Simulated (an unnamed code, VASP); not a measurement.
C in VASP and in the unnamed code

INCAR

```
SYSTEM = C
PREC = Accurate
ENCUT = 520
EDIFF = 1E-7
ISMEAR = 0
SIGMA = 0.2
LREAL = .False.
LASPH = .True.
NELM = 60
ALGO = Normal
ISIF = 2
LWAVE = .False.
LCHARG = .True.
GGA = PE
LELF = .True.
LVHAR = .True.
NBANDS = 16
```

Contents of KPOINTS:

```
Automatic mesh
0
Gamma
  18 18 6
  0 0 0
```

Contents of POSCAR:

```
C
1.0
    1.2280479700     -2.1270618200      0.0000000000
    1.2280479700      2.1270618200      0.0000000000
    0.0000000000      0.0000000000      7.1732677600
C
4
Direct
    0.0833794600      0.9166205400      0.7531376000
    0.5833794600      0.4166205400      0.2468624000
    0.9166205400      0.0833794600      0.2468624000
    0.4166205400      0.5833794600      0.7531376000
```

Input for the unnamed code:

```yaml
crystal:
  lattice:
    - [1.22804797, -2.12706182, 0.0]
    - [1.22804797, 2.12706182, 0.0]
    - [0.0, 0.0, 7.17326776]
  atoms:
    - { symbol: C, position: [0.08337946, 0.91662054, 0.7531376] }
    - { symbol: C, position: [0.58337946, 0.41662054, 0.2468624] }
    - { symbol: C, position: [0.91662054, 0.08337946, 0.2468624] }
    - { symbol: C, position: [0.41662054, 0.58337946, 0.7531376] }
basis:
  ecutwfc: 420
kpoints:
  mp_grid: { grid: [18, 18, 6] }
hamiltonian:
  xc: pbe
scf:
  occupations: { method: gaussian, width: 0.2 }
output:
  forces: true
  stress: true
  eigenvalues: true
```

Alike in both runs: task single point; functional PBE; k mesh 18 × 18 × 6; occupations gaussian, width 0.2 eV; no spin polarisation.

|  | VASP | unnamed code |
| --- | --- | --- |
| version | VASP 6.6.1 | unnamed code |
| potentials or method | VASP PAW PBE potentials, release 64 (C) | scalar-relativistic, plane waves, PAW |
| plane-wave cutoff (eV) | 520 | 420 |
| valence electrons in the cell | 16 | 16 |

The unnamed code gave:

| Item | Value |
| --- | --- |
| gap on the k mesh at the Fermi level (eV) | 0.02 |
| least direct gap on the mesh (eV) | 0.02 |
| pressure (GPa) | 3.8 |
| traceless stress, the component that is largest in VASP (GPa) | -2.05 |
| rms of the force components (eV/Å) | 0.015 |

Question: Estimate VASP's values.

Answer: gap on the k mesh at the Fermi level (eV): 0.02; least direct gap on the mesh (eV): 0.02; pressure (GPa): 4.2; traceless stress, the component that is largest in VASP (GPa): -2.56; rms of the force components (eV/Å): 0.015.

Atom by atom the forces differ by 0.000 eV/Å (rms over components).

How long it took:

|  | VASP | unnamed code |
| --- | --- | --- |
| wall time | not given | 8.5 s |
| run on | 1 core | 1 thread |
| processor | Intel Xeon 6975P-C (Granite Rapids) | Arm Neoverse V1 |
| launch command | `mpirun -np 1 vasp_std > vasp.out` | `dft run input.yaml --threads 1 --pin off --max-ram 2560MiB --backend cpu --events-out ev --progress --plain --runs-dir out` |

Each run was timed once on a host shared with other jobs, which can slow it. A time includes anything else that the run computed. The unnamed code was a development build. These times show the scale of the cost.
